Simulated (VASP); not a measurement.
# Zr3AlN3 (P-3m1) in VASP: single point with PBE

Aim: the single point of Zr3AlN3 with PBE.

Program: VASP 6.6.1. These are calculated values, not measurements. Logs are shortened: lines on timing, memory, paths and dates and some standing lists are left out, and cuts for length are marked.

**1. The cell of the first run**

It takes space group P-3m1 (No. 164, trigonal). The conventional cell has a = 4.864 Å, b = 4.864 Å, c = 5.885 Å, α = 90.00°, β = 90.00°, γ = 120.00°. Within 3.2 Å of Zr (site symmetry -3m) lie 6 N at 2.43 Å and 2 Al at 2.94 Å and 6 Zr at 3.19 Å. Within 2.7 Å of Zr (site symmetry 3m) lie 3 N at 2.06 Å. Al (site symmetry -3m) has 8 Zr at 2.94 to 3.15 Å and 12 N at 3.82 Å within 3.9 Å. Within 2.7 Å of N (site symmetry 2/m) lie 4 Zr at 2.06 to 2.43 Å and 4 N at 2.43 Å.

The cell was generated, and may not be a known phase.

**2. Single point, PBE**

INCAR

```
PREC = Accurate ; ENCUT = 600
EDIFF = 1E-6 ; ISMEAR = 0
SIGMA = 0.15 ; LREAL = False
LASPH = True ; NELM = 120
ALGO = Normal ; ISIF = 2
LWAVE = False ; LCHARG = False
GGA = PE ; NBANDS = 36
GGA_COMPAT = False
```

KPOINTS

```
Automatic mesh
0
Gamma
  3 3 2
```

POSCAR

```
Zr3AlN3
1.0
    4.8639054910      0.0000000000      0.0000000000
   -2.4319527455      4.2122657168      0.0000000000
    0.0000000000      0.0000000000      5.8848692564
Zr Al N
3 1 3
Direct
    0.0000000000      0.0000000000      0.5000000000
    0.3333333333      0.6666666667      0.7567989228
    0.6666666667      0.3333333333      0.2432010772
    0.0000000000      0.0000000000      0.0000000000
    0.5000000000      0.0000000000      0.5000000000
    0.0000000000      0.5000000000      0.5000000000
    0.5000000000      0.5000000000      0.5000000000
```

Potentials or basis: VASP PAW PBE potentials, release 64 (Zr_sv, Al, N).

Run with:

```console
$ cat potpaw_PBE.64/Zr_sv/POTCAR potpaw_PBE.64/Al/POTCAR potpaw_PBE.64/N/POTCAR > POTCAR
$ mpirun -np 1 vasp_std > vasp.out
```

OUTCAR:

```text
PREC = Accurate
   ENCUT = 600
   EDIFF = 1E-6
   ISMEAR = 0
   LREAL = False
   LASPH = True
   NELM = 120
   ISIF = 2
   GGA = PE

 ion  position               nearest neighbor table
   1  0.000  0.000  0.500-   6 2.43   7 2.43   6 2.43   7 2.43   5 2.43   5 2.43   4 2.94   4 2.94
                             2 3.19   3 3.19   3 3.19   2 3.19   3 3.19   2 3.19
   2  0.333  0.667  0.757-   5 2.06   6 2.06   7 2.06   4 3.15   4 3.15   4 3.15   1 3.19   1 3.19
                             1 3.19
   3  0.667  0.333  0.243-   5 2.06   6 2.06   7 2.06   4 3.15   4 3.15   4 3.15   1 3.19   1 3.19
                             1 3.19
   4  0.000  0.000  0.000-   1 2.94   1 2.94   3 3.15   2 3.15   2 3.15   3 3.15   3 3.15   2 3.15

   5  0.500  0.000  0.500-   2 2.06   3 2.06   1 2.43   1 2.43
   6  0.000  0.500  0.500-   2 2.06   3 2.06   1 2.43   1 2.43
   7  0.500  0.500  0.500-   2 2.06   3 2.06   1 2.43   1 2.43

  LATTYP: Found a hexagonal cell.
 ALAT       =     4.8639054910
 C/A-ratio  =     1.2099061685

  Lattice vectors:

 A1 = (   4.8639054910,   0.0000000000,   0.0000000000)
 A2 = (  -2.4319527455,   4.2122657168,   0.0000000000)
 A3 = (   0.0000000000,   0.0000000000,   5.8848692564)

Analysis of symmetry for initial positions (statically):
=====================================================================
 Subroutine PRICEL returns:
 Original cell was already a primitive cell.

 Routine SETGRP: Setting up the symmetry group for a
 hexagonal supercell.

 Subroutine GETGRP returns: Found 12 space group operations
 (whereof 12 operations were pure point group operations)
 out of a pool of 24 trial point group operations.

The static configuration has the point symmetry D_3d.

Analysis of symmetry for dynamics (positions and initial velocities):
=====================================================================
 Subroutine PRICEL returns:
 Original cell was already a primitive cell.

 Routine SETGRP: Setting up the symmetry group for a
 hexagonal supercell.

 Subroutine GETGRP returns: Found 12 space group operations
 (whereof 12 operations were pure point group operations)
 out of a pool of 24 trial point group operations.

The dynamic configuration has the point symmetry D_3d.

 Subroutine INISYM returns: Found 12 space group operations
 (whereof 12 operations are pure point group operations),
 and found     1 'primitive' translations

----------------------------------------------------------------------------------------
[... 89 lines left out ...]
   NFREE  =      0    steps in history (QN), initial steepest desc. (CG)
   ISIF   =      2    stress and relaxation
   ISYM   =      2    0-nonsym 1-usesym 2-fastsym
   POTIM  = 0.5000    time-step for ionic-motion
   TEBEG  =    0.0;   TEEND  =   0.0 temperature during run
   PSTRESS=    0.0 pullay stress
   NELECT =      54.0000    total number of electrons
   NUPDOWN=      -1.0000    fix difference up-down
   EMIN   =  10.00;   EMAX   =-10.00  energy-range for DOS
   EFERMI =   0.00;   METHOD = LEGACY
   ISMEAR =     0;   SIGMA  =   0.15  broadening in eV -4-tet -1-fermi 0-gaus
   EFERMI_NEDOS =   21; number of points for ismear=-14 and -15
   IALGO  =     38    algorithm
   IMIX   =      4    mixing-type and parameters
     AMIX     =   0.40;   BMIX     =  1.00
     AMIX_MAG =   1.60;   BMIX_MAG =  1.00
  volume/ion in A,a.u.               =      17.22       116.23
  Fermi-wavevector in a.u.,A,eV,Ry     =   1.252546  2.366968 21.345776  1.568870
  Thomas-Fermi vector in A             =   2.386441
   LORBIT       =      0    0 simple, 1 ext, 2 COOP (PROOUT), +10 PAW based schemes
   GGA     = PE    functional components
   LHFCALC =     F    Hartree Fock is set to
   AEXX    =    0.0000 exact exchange contribution
   IVDW    =     0    specifies the selected vdW correction
   LEPSILON=     F    determine dielectric tensor
   LRPA    =     F    only Hartree local field effects (RPA)
 non-spin polarized calculation
 Gauss-broadening in eV      SIGMA  =   0.15
  energy-cutoff  :      600.00
  volume of cell :      120.57
 maximum number of plane-waves:      4044
 NGX is ok and might be reduce to    40

 number of electron      53.9999998 magnetization

 Free energy of the ion-electron system (eV)
  ---------------------------------------------------
  ext. energy  EPLUGINS =         0.00000000
  ---------------------------------------------------
  free energy    TOTEN  =       -56.40848444 eV

  energy without entropy =      -56.38314535  energy(sigma->0) =      -56.39581489

 E-fermi :   6.6562     XC(G=0): -10.4124

 val. band max:        6.6275595909   @ k =   0.0000   0.0000   0.5000
 cond. band min:       6.8544168718   @ k =   0.3333   0.0000   0.0000
 fundamental gap:      0.2268572809
 Fermi energy:         6.6562201957

 k-point     1 :       0.0000    0.0000    0.0000
  band No.  band energies     occupation
      1     -42.5287      2.00000
      2     -42.0525      2.00000
      3     -42.0517      2.00000
      4     -20.6540      2.00000
      5     -20.6540      2.00000
      6     -20.5540      2.00000
[... 223 lines left out ...]
     35      10.6302      0.00000
     36      10.6315      0.00000

------------------------ aborting loop because EDIFF is reached ----------------------------------------

  FORCE on cell =-STRESS in cart. coord.  units (eV):
  Direction    XX          YY          ZZ          XY          YZ          ZX
  --------------------------------------------------------------------------------------
  -------------------------------------------------------------------------------------
  Total        0.1232555      0.1232555      0.0316083      0.0000000      0.0000000      0.0000000
  in kB        1.6378695      1.6378695      0.4200233      0.0000000      0.0000000      0.0000000
  external PRESSURE =       1.2319208 kB  Pullay stress =       0.0000000 kB

 VOLUME and BASIS-vectors are now :
 -----------------------------------------------------------------------------
  energy-cutoff  :      600.00
  volume of cell :      120.57
      direct lattice vectors                 reciprocal lattice vectors
     4.863905491  0.000000000  0.000000000     0.205596100  0.118700964  0.000000000
    -2.431952745  4.212265717  0.000000000     0.000000000  0.237401927  0.000000000
     0.000000000  0.000000000  5.884869256     0.000000000  0.000000000  0.169927310

 POSITION                                       TOTAL-FORCE (eV/Angst)
 -----------------------------------------------------------------------------------
      0.00000      0.00000      2.94243        -0.000000      0.000000      0.000000
     -0.00000      2.80818      4.45366        -0.000000     -0.000000      0.039815
      2.43195      1.40409      1.43121         0.000000      0.000000     -0.039815
      0.00000      0.00000      0.00000        -0.000000      0.000000      0.000000
      2.43195      0.00000      2.94243        -0.000000      0.000000      0.000000
     -1.21598      2.10613      2.94243        -0.000000      0.000000      0.000000
      1.21598      2.10613      2.94243        -0.000000      0.000000      0.000000
 -----------------------------------------------------------------------------------
    total drift:                               -0.000000     -0.000000      0.000000

  FREE ENERGIE OF THE ION-ELECTRON SYSTEM (eV)
  ---------------------------------------------------
  free  energy   TOTEN  =       -56.4084844364 eV

  energy  without entropy=      -56.3831453519  energy(sigma->0) =      -56.39581489
```

stdout:

```text
POSCAR found type information on POSCAR ZrAlN
 POSCAR found :  3 types and       7 ions
 scaLAPACK will be used
 LDA part: xc-table for (Slater+PW92), standard interpolation
 POSCAR, INCAR and KPOINTS ok, starting setup
 FFT: planning ... GRIDC
 FFT: planning ... GRID_SOFT
 FFT: planning ... GRID
 WAVECAR not read
 entering main loop
```

Wall time 46 s (1 thread of Intel Xeon 8481C, shared host); peak memory 0.26 GiB.

Results:

| Property | Result |
| --- | --- |
| Free energy | -56.4085 eV |
| Pressure | 0.1 GPa |
| Largest force | 0.040 eV/Å |
| Band gap on the k mesh | zero (bands 27 and 28 overlap by 1.30 eV) |

Forces on the atoms (eV/Å):
```
Zr   0.000  0.000  0.000
Zr   0.000  0.000  0.040
Zr   0.000  0.000 -0.040
Al   0.000  0.000  0.000
N    0.000  0.000  0.000
N    0.000  0.000  0.000
N    0.000  0.000  0.000
```

Stress tensor (GPa, compression positive):
```
0.16 0.00 0.00
0.00 0.16 0.00
0.00 0.00 0.04
```

Caveat: the k points lie up to 0.53 Å⁻¹ apart, too coarse for converged energies and pressures of a metal.

The gap in the log of VASP goes by the Fermi energy; the results here count the filled bands.